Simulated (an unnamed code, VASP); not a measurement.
Given: the input of a run of the unnamed code on Ba2Tl5V3O12.

Contents of input.yaml:

```yaml
crystal:
  lattice:
    - [8.0440044635, 0.0, 0.0]
    - [-4.0220071641, 6.9663191112, 0.0]
    - [0.0, 0.0, 6.8277377223]
  atoms:
    - { symbol: Ba, position: [0.0, 0.0, 0.23552] }
    - { symbol: Ba, position: [0.0, 0.0, 0.76448] }
    - { symbol: V, position: [0.5, 0.0, 0.0], spin: 2.0 }
    - { symbol: V, position: [0.0, 0.5, 0.0], spin: 2.0 }
    - { symbol: V, position: [0.5, 0.5, 0.0], spin: 2.0 }
    - { symbol: Tl, position: [0.5, 0.0, 0.5] }
    - { symbol: Tl, position: [0.0, 0.5, 0.5] }
    - { symbol: Tl, position: [0.5, 0.5, 0.5] }
    - { symbol: Tl, position: [0.33333, 0.66667, 0.22489] }
    - { symbol: Tl, position: [0.66667, 0.33333, 0.77511] }
    - { symbol: O, position: [0.3389, 0.34334, 0.81444] }
    - { symbol: O, position: [0.65666, 0.99556, 0.81444] }
    - { symbol: O, position: [0.00444, 0.6611, 0.81444] }
    - { symbol: O, position: [0.34334, 0.3389, 0.18556] }
    - { symbol: O, position: [0.99556, 0.65666, 0.18556] }
    - { symbol: O, position: [0.6611, 0.00444, 0.18556] }
    - { symbol: O, position: [0.6611, 0.65666, 0.18556] }
    - { symbol: O, position: [0.34334, 0.00444, 0.18556] }
    - { symbol: O, position: [0.99556, 0.3389, 0.18556] }
    - { symbol: O, position: [0.65666, 0.6611, 0.81444] }
    - { symbol: O, position: [0.00444, 0.34334, 0.81444] }
    - { symbol: O, position: [0.3389, 0.99556, 0.81444] }
kpoints:
  mp_grid: { grid: [3, 3, 3] }
scf:
  occupations: { method: fermi_dirac, width: 0.05 }
hamiltonian:
  xc: pbe
  pseudopotentials: { kind: all_electron, lapw: { basis_error: 0.003 } }
magnetization:
  spin_polarized: true
output:
  forces: true
  stress: true
  eigenvalues: true
```

Potentials or basis: all-electron LAPW, scalar-relativistic.

Command:

```console
$ dft run input.yaml --threads 8 --pin off --max-ram 30720MiB --backend cpu --events-out ev --progress --plain --runs-dir out
```

Question: Set up the same calculation for VASP 6.6.1. Potentials there: VASP PAW PBE potentials, release 64 (Ba_sv, V_sv, Tl_d, O).

Answer: As run (the cutoff follows the program's own potentials):

File INCAR:

```
SYSTEM = Ba2Tl5V3O12
ALGO = Normal
EDIFF = 1E-6
ENCUT = 520
GGA = PE
ISIF = 2
ISMEAR = -1
ISPIN = 2
KPAR = 4
LASPH = .TRUE.
LCHARG = .FALSE.
LMAXMIX = 4
LORBIT = 11
LREAL = Auto
LWAVE = .FALSE.
MAGMOM = 0 0 2 2 2 0 0 0 0 0 0 0 0 0 0 0 0 0 0 0 0 0
NBANDS = 119
NELM = 150
PREC = Accurate
SIGMA = 0.05
```

KPOINTS

```
k-points
0
G
  3 3 3
  0 0 0
```

File POSCAR:

```
Ba2Tl5V3O12
1.0
    8.0440044635      0.0000000000      0.0000000000
   -4.0220071641      6.9663191112      0.0000000000
    0.0000000000      0.0000000000      6.8277377223
Ba V Tl O
2 3 5 12
Direct
    0.0000000000      0.0000000000      0.2355200000
    0.0000000000      0.0000000000      0.7644800000
    0.5000000000      0.0000000000      0.0000000000
    0.0000000000      0.5000000000      0.0000000000
    0.5000000000      0.5000000000      0.0000000000
    0.5000000000      0.0000000000      0.5000000000
    0.0000000000      0.5000000000      0.5000000000
    0.5000000000      0.5000000000      0.5000000000
    0.3333300000      0.6666700000      0.2248900000
    0.6666700000      0.3333300000      0.7751100000
    0.3389000000      0.3433400000      0.8144400000
    0.6566600000      0.9955600000      0.8144400000
    0.0044400000      0.6611000000      0.8144400000
    0.3433400000      0.3389000000      0.1855600000
    0.9955600000      0.6566600000      0.1855600000
    0.6611000000      0.0044400000      0.1855600000
    0.6611000000      0.6566600000      0.1855600000
    0.3433400000      0.0044400000      0.1855600000
    0.9955600000      0.3389000000      0.1855600000
    0.6566600000      0.6611000000      0.8144400000
    0.0044400000      0.3433400000      0.8144400000
    0.3389000000      0.9955600000      0.8144400000
```

Potentials or basis: VASP PAW PBE potentials, release 64 (Ba_sv, V_sv, Tl_d, O).

Launch:

```sh
$ cat potpaw_PBE.64/Ba_sv/POTCAR potpaw_PBE.64/V_sv/POTCAR potpaw_PBE.64/Tl_d/POTCAR potpaw_PBE.64/O/POTCAR > POTCAR
$ mpirun -np 4 vasp_std > vasp.out
```

Both were run:

|  | VASP | unnamed code | unnamed code less VASP |
| --- | --- | --- | --- |
| gap on the k mesh at the Fermi level (eV) | none | none | - |
| pressure (GPa) | 4.8 | 4.1 | -0.63 |
| traceless stress, the component that is largest in VASP (GPa) | 1.01 | 1.08 | +0.061 |
| rms of the force components (eV/Å) | 0.283 | 0.259 | -0.0243 |
| net moment per atom (μB) | 0.00 | 0.00 | 0.000 |

Atom by atom the forces differ by 0.034 eV/Å (rms over components). A gap of «none» marks a metal or a gap that the smearing closes. The unnamed code ran all-electron here, and VASP with PAW potentials.

Spin-orbit coupling is off throughout. Noted on the unnamed code's run: the k mesh is thin for a metal, which can move the energy by tens of meV per atom.

Time and hardware:

- unnamed code: 11 min of wall time on 8 threads of an AMD EPYC 7571, started by `dft run input.yaml --threads 8 --pin off --max-ram 30720MiB --backend cpu --events-out ev --progress --plain --runs-dir out`.

Each run was timed once on a shared host, so it is rough. A time includes anything else that the run computed. The unnamed code was a development build. These times show the scale of the cost.
